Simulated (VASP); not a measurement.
# Cr in VASP: notebook

Cr is run at these levels: PBE; tasks: electric field gradients.

Everything below comes from runs of VASP 6.6.1. Logs are shortened: lines on timing, memory, paths and dates and some standing lists are left out, and cuts for length are marked.

### Step 1. The cell of the first run

Symmetry: P4/mmm, No. 123, tetragonal system. Conventional cell: a = 2.318 Å, b = 2.318 Å, c = 2.387 Å, α = 90.00°, β = 90.00°, γ = 90.00°. Cr (site symmetry 4/mmm) has 6 Cr at 2.32 to 2.39 Å within 3.1 Å.

### Step 2. Electric field gradients, PBE, collinear spin, ferromagnetic start (z stretched by +2 % at fixed volume)

The input, INCAR:

```
PREC     = Accurate       # precision mode
ENCUT    = 520            # plane-wave cutoff, eV
EDIFF    = 1E-8           # SCF threshold, eV
ISMEAR   = -1             # smearing method
SIGMA    = 0.05           # smearing width, eV
LREAL    = False          # projectors in reciprocal space
LASPH    = True           # aspherical terms in the spheres
NELM     = 150            # most SCF steps
ALGO     = Normal         # electronic algorithm
ISIF     = 2              # what is computed and relaxed
LWAVE    = False          # write WAVECAR
LCHARG   = False          # write CHGCAR
ISPIN    = 2              # spin polarisation
MAGMOM   = 3              # initial moments
LORBIT   = 11             # projections on sites
LMAXMIX  = 4              # l up to which the mixer works
GGA      = PE             # functional
LEFG     = True         
NBANDS   = 16             # bands
```

The input, KPOINTS:

```
Automatic mesh
0
Gamma
  16 16 16
```

The input, POSCAR:

```
Cr
1.0
    2.3176126741      0.0000000000      0.0000000000
    0.0000000000      2.3176126741      0.0000000000
    0.0000000000      0.0000000000      2.3874875460
Cr
1
Direct
    0.0000000000      0.0000000000      0.0000000000
```

Potentials or basis: VASP PAW PBE potentials, release 64 (Cr_pv).

On the command line:

```bash
$ cat potpaw_PBE.64/Cr_pv/POTCAR > POTCAR
$ mpirun -np 1 vasp_std > vasp.out
```

OUTCAR:

```text
PREC = Accurate
   ENCUT = 520
   EDIFF = 1E-8
   ISMEAR = -1
   LREAL = False
   LASPH = True
   NELM = 150
   ISIF = 2
   ISPIN = 2
   LORBIT = 11
   GGA = PE

 ion  position               nearest neighbor table
   1  0.000  0.000  0.000-

  LATTYP: Found a simple tetragonal cell.
 ALAT       =     2.3176126741
 C/A-ratio  =     1.0301495037

  Lattice vectors:

 A1 = (   2.3176126741,   0.0000000000,   0.0000000000)
 A2 = (   0.0000000000,   2.3176126741,   0.0000000000)
 A3 = (   0.0000000000,   0.0000000000,   2.3874875460)

Analysis of symmetry for initial positions (statically):
=====================================================================
 Subroutine PRICEL returns:
 Original cell was already a primitive cell.

 Routine SETGRP: Setting up the symmetry group for a
 simple tetragonal supercell.

 Subroutine GETGRP returns: Found 16 space group operations
 (whereof 16 operations were pure point group operations)
 out of a pool of 16 trial point group operations.

The static configuration has the point symmetry D_4h.

Analysis of symmetry for dynamics (positions and initial velocities):
=====================================================================
 Subroutine PRICEL returns:
 Original cell was already a primitive cell.

 Routine SETGRP: Setting up the symmetry group for a
 simple tetragonal supercell.

 Subroutine GETGRP returns: Found 16 space group operations
 (whereof 16 operations were pure point group operations)
 out of a pool of 16 trial point group operations.

The dynamic configuration has the point symmetry D_4h.

Analysis of structural, dynamic, and magnetic symmetry:
=====================================================================
 Subroutine PRICEL returns:
 Original cell was already a primitive cell.

 Routine SETGRP: Setting up the symmetry group for a
 simple tetragonal supercell.

 Subroutine GETGRP returns: Found 16 space group operations
 (whereof 16 operations were pure point group operations)
 out of a pool of 16 trial point group operations.

The overall configuration has the point symmetry D_4h.

 Subroutine INISYM returns: Found 16 space group operations
 (whereof 16 operations are pure point group operations),
 and found     1 'primitive' translations

----------------------------------------------------------------------------------------

                                     Primitive cell

  volume of cell :      12.8240

  direct lattice vectors                    reciprocal lattice vectors
     2.317612674  0.000000000  0.000000000     0.431478483  0.000000000  0.000000000
     0.000000000  2.317612674  0.000000000     0.000000000  0.431478483  0.000000000
     0.000000000  0.000000000  2.387487546     0.000000000  0.000000000  0.418850352

  length of vectors
     2.317612674  2.317612674  2.387487546     0.431478483  0.431478483  0.418850352

  position of ions in fractional coordinates (direct lattice)
     0.000000000  0.000000000  0.000000000

  ion indices of the primitive-cell ions
   primitive index   ion index
                 1           1

----------------------------------------------------------------------------------------

 KPOINTS: Automatic mesh

Automatic generation of k-mesh.
 Grid dimensions read from file:
 generate k-points for:   16   16   16

 Generating k-lattice:

  Cartesian coordinates                     Fractional coordinates (reciprocal lattice)
     0.026967405  0.000000000  0.000000000     0.062500000  0.000000000  0.000000000
     0.000000000  0.026967405  0.000000000     0.000000000  0.062500000  0.000000000
     0.000000000  0.000000000  0.026178147     0.000000000  0.000000000  0.062500000

  Length of vectors
     0.026967405  0.026967405  0.026178147

  Shift w.r.t. Gamma in fractional coordinates (k-lattice)
[... 44 lines left out ...]
   ISTART =      0    job   : 0-new  1-cont  2-samecut
   ICHARG =      2    charge: 1-file 2-atom 10-const
   ISPIN  =      2    spin polarized calculation?
   LNONCOLLINEAR =      F non collinear calculations
   LSORBIT =      F    spin-orbit coupling
   LASPH  =      T    aspherical Exc in radial PAW
   ENCUT  =  520.0 eV  38.22 Ry    6.18 a.u.   4.31  4.31  4.44*2*pi/ulx,y,z
   NELM   =    150;   NELMIN=  2; NELMDL= -5     # of ELM steps
   EDIFF  = 0.1E-07   stopping-criterion for ELM
   LREAL  =      F    real-space projection
   EDIFFG = 0.1E-06   stopping-criterion for IOM
   NSW    =      0    number of steps for IOM
   IBRION =     -1    ionic relax: 0-MD 1-quasi-New 2-CG
   NFREE  =      0    steps in history (QN), initial steepest desc. (CG)
   ISIF   =      2    stress and relaxation
   ISYM   =      2    0-nonsym 1-usesym 2-fastsym
   POTIM  = 0.5000    time-step for ionic-motion
   TEBEG  =    0.0;   TEEND  =   0.0 temperature during run
   PSTRESS=    0.0 pullay stress
   NELECT =      12.0000    total number of electrons
   NUPDOWN=      -1.0000    fix difference up-down
   EMIN   =  10.00;   EMAX   =-10.00  energy-range for DOS
   EFERMI =   0.00;   METHOD = LEGACY
   ISMEAR =    -1;   SIGMA  =   0.05  broadening in eV -4-tet -1-fermi 0-gaus
   EFERMI_NEDOS =   21; number of points for ismear=-14 and -15
   IALGO  =     38    algorithm
   IMIX   =      4    mixing-type and parameters
     AMIX     =   0.40;   BMIX     =  1.00
     AMIX_MAG =   1.60;   BMIX_MAG =  1.00
  volume/ion in A,a.u.               =      12.82        86.54
  Fermi-wavevector in a.u.,A,eV,Ry     =   1.601257  3.025936 34.885653  2.564023
  Thomas-Fermi vector in A             =   2.698264
   LORBIT       =     11    0 simple, 1 ext, 2 COOP (PROOUT), +10 PAW based schemes
   GGA     = PE    functional components
   LHFCALC =     F    Hartree Fock is set to
   AEXX    =    0.0000 exact exchange contribution
   IVDW    =     0    specifies the selected vdW correction
   LEPSILON=     F    determine dielectric tensor
   LRPA    =     F    only Hartree local field effects (RPA)
 spin polarized calculation
  energy-cutoff  :      520.00
  volume of cell :       12.82
 maximum number of plane-waves:       360
 NGX is ok and might be reduce to    18
   NGX =  9   NGY =  9   NGZ =  9

 number of electron      11.9999996 magnetization      -0.0003741

 number of electron      11.9999996 magnetization       0.0000010

 Free energy of the ion-electron system (eV)
  ---------------------------------------------------
  ext. energy  EPLUGINS =         0.00000000
  ---------------------------------------------------
  free energy    TOTEN  =        -8.49898775 eV

  energy without entropy =       -8.48781136  energy(sigma->0) =       -8.49339956

 E-fermi :   9.6219     XC(G=0): -12.9447

 val. band max:        9.6046392627   @ k =   0.2500   0.2500   0.4375
 cond. band min:       9.6275166638   @ k =   0.4375   0.4375   0.1250
 fundamental gap:      0.0228774012
 Fermi energy:         9.6219387207

 spin component 1

 k-point     1 :       0.0000    0.0000    0.0000
  band No.  band energies     occupation
      1     -32.9793      1.00000
      2     -32.8484      1.00000
      3     -32.8484      1.00000
      4       2.2963      1.00000
      5       6.4307      1.00000
      6       6.4980      1.00000
[... 435 lines left out ...]
      5       7.7115      1.00000
      6       7.8459      1.00000
[... 8 lines left out ...]
     15      37.4281      0.00000
     16      38.1649      0.00000

 [... further k-points ...]

 spin component 2

 k-point     1 :       0.0000    0.0000    0.0000
  band No.  band energies     occupation
      1     -32.9793      1.00000
      2     -32.8484      1.00000
      3     -32.8484      1.00000
      4       2.2963      1.00000
      5       6.4307      1.00000
      6       6.4980      1.00000
[... 435 lines left out ...]
      5       7.7115      1.00000
      6       7.8459      1.00000
[... 8 lines left out ...]
     15      37.4281      0.00000
     16      38.1649      0.00000

 [... further k-points ...]

------------------------ aborting loop because EDIFF is reached ----------------------------------------

  FORCE on cell =-STRESS in cart. coord.  units (eV):
  Direction    XX          YY          ZZ          XY          YZ          ZX
  --------------------------------------------------------------------------------------
  -------------------------------------------------------------------------------------
  Total        0.2701075      0.2701075     -0.5333632      0.0000000      0.0000000      0.0000000
  in kB       33.7461665     33.7461665    -66.6362828      0.0000000      0.0000000      0.0000000
  external PRESSURE =       0.2853501 kB  Pullay stress =       0.0000000 kB

 VOLUME and BASIS-vectors are now :
 -----------------------------------------------------------------------------
  energy-cutoff  :      520.00
  volume of cell :       12.82
      direct lattice vectors                 reciprocal lattice vectors
     2.317612674  0.000000000  0.000000000     0.431478483  0.000000000  0.000000000
     0.000000000  2.317612674  0.000000000     0.000000000  0.431478483  0.000000000
     0.000000000  0.000000000  2.387487546     0.000000000  0.000000000  0.418850352

 POSITION                                       TOTAL-FORCE (eV/Angst)
 -----------------------------------------------------------------------------------
      0.00000      0.00000      0.00000         0.000000      0.000000      0.000000
 -----------------------------------------------------------------------------------
    total drift:                                0.000000      0.000000      0.000000

  FREE ENERGIE OF THE ION-ELECTRON SYSTEM (eV)
  ---------------------------------------------------
  free  energy   TOTEN  =        -8.4989877544 eV

  energy  without entropy=       -8.4878113650  energy(sigma->0) =       -8.49339956

 Electric field gradients (V/A^2)
---------------------------------------------------------------------
 ion       V_xx      V_yy      V_zz      V_xy      V_xz      V_yz
---------------------------------------------------------------------
   1      -0.368    -0.368     0.737    -0.000    -0.000     0.000
---------------------------------------------------------------------

 Electric field gradients after diagonalization (V/A^2)
 (convention: |V_zz| > |V_xx| > |V_yy|)
----------------------------------------------------------------------
 ion       V_xx      V_yy      V_zz     asymmetry (V_yy - V_xx)/ V_zz
----------------------------------------------------------------------
   1      -0.368    -0.368     0.737       0.000
----------------------------------------------------------------------

           NMR quadrupolar parameters

 Cq : quadrupolar parameter    Cq=e*Q*V_zz/h
 eta: asymmetry parameters     (V_yy - V_xx)/ V_zz
 Q  : nuclear electric quadrupole moment in mb (millibarn)
----------------------------------------------------------------------
 ion       Cq(MHz)       eta       Q (mb)
----------------------------------------------------------------------
   1       0.002       0.000       1.000
----------------------------------------------------------------------

 total charge

# of ion       s       p       d       tot
------------------------------------------
    1        0.444   6.297   4.341  11.082

 magnetization (x)

# of ion       s       p       d       tot
------------------------------------------
    1        0.000  -0.000   0.000   0.000
```

Wall time 57 s (1 thread of Intel Xeon 6975P-C (Granite Rapids), shared host); peak memory 0.23 GiB.

What came out:

* Free energy: -8.4990 eV
* Pressure: 0.0 GPa
* Band gap on the k mesh: zero (filled and empty bands overlap)
* Net moment: 0.00 μB per cell
* Largest electric field gradient by atom: Cr +0.7 V/Å²
* Valence electrons inside the program's atomic spheres: Cr 11.08

Levels at points of the mesh, in eV from the Fermi level:
Spin up:
```csv
k point,band 3,band 4,band 5,band 6,band 7,band 8,band 9,band 10
"(0.00, 0.00, 0.00)",-42.47,-7.33,-3.19,-3.12,2.42,2.42,2.59,7.53
"(0.50, 0.00, 0.00)",-42.37,-2.98,-2.32,-0.54,0.26,0.58,2.61,7.42
"(0.50, 0.50, 0.00)",-42.40,-4.57,-1.43,0.74,0.74,3.89,6.49,6.49
"(0.00, 0.00, 0.50)",-42.40,-3.26,-2.54,-0.93,0.72,0.72,2.73,6.83
"(0.50, 0.00, 0.50)",-42.30,-4.48,-1.77,0.94,1.15,3.65,6.05,6.05
"(0.50, 0.50, 0.50)",-43.17,-3.12,-2.79,-2.79,3.70,3.98,7.53,11.18
```
Spin down:
| k point | band 2 | band 3 | band 4 | band 5 | band 6 | band 7 | band 8 | band 9 | band 10 | band 11 |
| --- | --- | --- | --- | --- | --- | --- | --- | --- | --- | --- |
| (0.00, 0.00, 0.00) | -42.47 | -42.47 | -7.33 | -3.19 | -3.12 | 2.42 | 2.42 | 2.59 | 7.53 | 18.59 |
| (0.50, 0.00, 0.00) | -42.50 | -42.37 | -2.98 | -2.32 | -0.54 | 0.26 | 0.58 | 2.61 | 7.42 | 7.60 |
| (0.50, 0.50, 0.00) | -43.41 | -42.40 | -4.57 | -1.43 | 0.74 | 0.74 | 3.89 | 6.49 | 6.49 | 7.53 |
| (0.00, 0.00, 0.50) | -42.40 | -42.40 | -3.26 | -2.54 | -0.93 | 0.72 | 0.72 | 2.73 | 6.83 | 7.55 |
| (0.50, 0.00, 0.50) | -43.31 | -42.30 | -4.48 | -1.77 | 0.94 | 1.15 | 3.65 | 6.05 | 6.05 | 7.53 |
| (0.50, 0.50, 0.50) | -43.30 | -43.17 | -3.12 | -2.79 | -2.79 | 3.70 | 3.98 | 7.53 | 11.18 | 13.93 |

Electric field gradients, principal values (V/Å²):
```
atom   least  middle  greatest (by size)
1 Cr  -0.368  -0.368               0.737
```

Caveat: without QUAD_EFG the Cq values of the log hold for a quadrupole moment of 1 mb, not for the nuclei.

[end of part 1 of 2]
